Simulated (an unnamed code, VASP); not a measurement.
## One calculation of B, two programs

Contents of INCAR:

```
ALGO = Normal
EDIFF = 1E-7
ENCUT = 520
ISIF = 2
ISMEAR = -1
LASPH = T
LCHARG = F
LREAL = F
LWAVE = F
NBANDS = 10
NELM = 60
PREC = Accurate
SIGMA = 0.1
```

KPOINTS

```
k-points
0
Gamma
  15 15 15
```

Contents of POSCAR:

```
B
1.0
    0.0000000000      1.9465970915      1.9465970915
    1.9465970915      0.0000000000      1.9465970915
    1.9465970915      1.9465970915      0.0000000000
B
2
Direct
    0.1250000000      0.1250000000      0.1250000000
    0.8750000000      0.8750000000      0.8750000000
```

Input for the unnamed code:

```yaml
crystal:
  lattice:
    - [0.0, 1.9465970915, 1.9465970915]
    - [1.9465970915, 0.0, 1.9465970915]
    - [1.9465970915, 1.9465970915, 0.0]
  atoms:
    - { symbol: B, position: [0.125, 0.125, 0.125] }
    - { symbol: B, position: [0.875, 0.875, 0.875] }
hamiltonian:
  xc: lda
  pseudopotentials:
    kind: paw
    paw:
      B: "pseudopotentials/B.paw"
basis:
  ecutwfc: 420
  fft_grid_basis: typed
kpoints:
  mp_grid: { grid: [15, 15, 15], shift: [0, 0, 0] }
magnetization:
  spin_polarized: false
scf:
  occupations: { method: fermi_dirac, width: 0.1 }
  lower_state_search: "off"
output:
  stress: true
  write_density: true
  write_potential: true
  elf: true
  volumetric_format: npy
```

Alike in both runs: task single point; functional LDA; k mesh 15 × 15 × 15; occupations fermi-dirac, width 0.1 eV; no spin polarisation.

|  | VASP | unnamed code |
| --- | --- | --- |
| version | VASP 6.6.1 | unnamed code |
| potentials or method | VASP PAW LDA potentials, release 64 (B), cutoff 520 eV | plane waves (420 eV) with PAW, scalar-relativistic |
| valence electrons in the cell | 6 | 6 |

```tsv
	VASP	unnamed code	unnamed code less VASP
pressure (GPa)	18.6	18.3	-0.31
```

LDA's correlation is that of Perdew and Zunger in VASP and of Perdew and Wang (1992) in the unnamed code.
